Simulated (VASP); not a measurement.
Set up this calculation in VASP 6.6.1, as the native input.

```
Task                    : single point
Functional              : PBEsol
Potentials or basis     : VASP PAW PBE potentials, release 64 (Pd, F)
Cutoff                  : 520 eV
k mesh                  : 14 × 14 × 14
Occupations             : fermi-dirac, width 0.05 eV
Spin                    : no spin polarisation
Dipole correction       : no
k mesh for the DOS      : 21 × 21 × 21
Occupations for the DOS : tetrahedron
Further INCAR settings  : ALGO = Normal; EDIFF = 1e-06; NBANDS = 16
```

PdF (CsCl type):

```xyz
2
Lattice="2.8902 0.0000 0.0000 0.0000 2.8902 0.0000 0.0000 0.0000 2.8902" Properties=species:S:1:pos:R:3 pbc="T T T"
Pd    0.0000    0.0000    0.0000
F     1.4451    1.4451    1.4451
```

The input as run:

POSCAR

```
PdF
1.0
    2.8902252727      0.0000000000      0.0000000000
    0.0000000000      2.8902252727      0.0000000000
    0.0000000000      0.0000000000      2.8902252727
Pd F
1 1
Direct
    0.0000000000      0.0000000000      0.0000000000
    0.5000000000      0.5000000000      0.5000000000
```

INCAR.step1

```
PREC = Accurate
ENCUT = 520
EDIFF = 1E-6
ISMEAR = -1
SIGMA = 0.05
LREAL = F
LASPH = T
NELM = 120
ALGO = Normal
ISIF = 2
LWAVE = F
LCHARG = T
LMAXMIX = 4
GGA = PS
NBANDS = 16
GGA_COMPAT = F
NEDOS = 2001
LORBIT = 11
```

KPOINTS.step1

```
regular mesh
0
Gamma
  14 14 14
```

INCAR.step2

```
PREC = Accurate
ENCUT = 520
EDIFF = 1E-6
ISMEAR = -5
SIGMA = 0.05
LREAL = F
LASPH = T
NELM = 120
ALGO = Normal
ISIF = 2
LWAVE = F
LCHARG = F
LMAXMIX = 4
GGA = PS
LORBIT = 11
NBANDS = 16
NEDOS = 1001
ICHARG = 11
GGA_COMPAT = F
```

KPOINTS.step2

```
regular mesh
0
Gamma
  21 21 21
```

Potentials or basis: VASP PAW PBE potentials, release 64 (Pd, F).

The run is started by

```console
$ cat potpaw_PBE.64/Pd/POTCAR potpaw_PBE.64/F/POTCAR > POTCAR
$ cp INCAR.step1 INCAR
$ cp KPOINTS.step1 KPOINTS
$ mpirun -np 1 vasp_std > vasp.out
$ cp INCAR.step2 INCAR
$ cp KPOINTS.step2 KPOINTS
$ mpirun -np 1 vasp_std > vasp.out
```

It gave:

```json
{
  "Valence electrons inside the program's atomic spheres": "Pd 9.00; F 5.97"
}
```

Caveat: an odd number of electrons without spin polarisation forces a metal; a magnetic or distorted state may lie lower.

Wall time 77 s on 1 thread of Intel Xeon 8481C, with other jobs on the host, peak memory 0.22 GiB.
